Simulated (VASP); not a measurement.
The system is GaN.

```xyz
4
Lattice="3.0093 0.0000 0.0000 -1.5047 2.6062 0.0000 0.0000 0.0000 4.9006" Properties=species:S:1:pos:R:3 pbc="T T T"
Ga    0.0000    1.7374   -0.0033
Ga    1.5047    0.8687    2.4470
N     0.0000    1.7374    1.8410
N     1.5047    0.8687    4.2913
```

This cell differs from its parent crystal: strain -5.5%.

Base run:

```yaml
Program: VASP 6.6.1
Functional: PBE
Potentials_or_basis: VASP PAW PBE potentials, release 64 (Ga_d, N)
Cutoff: 520 eV
k_mesh: 12 × 12 × 6
Occupations: fermi-dirac, width 0.02 eV
Spin: no spin polarisation
```

Its results: band gap on the k mesh 3.07 eV; pressure 53.7 GPa.

Q: The run is repeated on the same cell with these changes: functional from PBE to r2SCAN; occupations from fermi-dirac, width 0.02 eV to gaussian, width 0.01 eV. What comes out?

A: Band gap on the k mesh 3.50 eV; pressure 49.2 GPa.

Caveats: the cell stands under pressure; the PAW data sets were made with another functional, which shifts forces and pressure a little (at least some runs).

A k mesh can miss the band edges.

Wall times with 4 atoms in the input: PBE single point, 1.8 min; r2SCAN single point, 6.2 min. They ran on one MPI rank of Intel Xeon 8259CL. Launch command: `mpirun -np 1 vasp_std > vasp.out`. The times give a sense of scale, and aren't a controlled comparison. The hosts were shared with other jobs, which can slow a run.
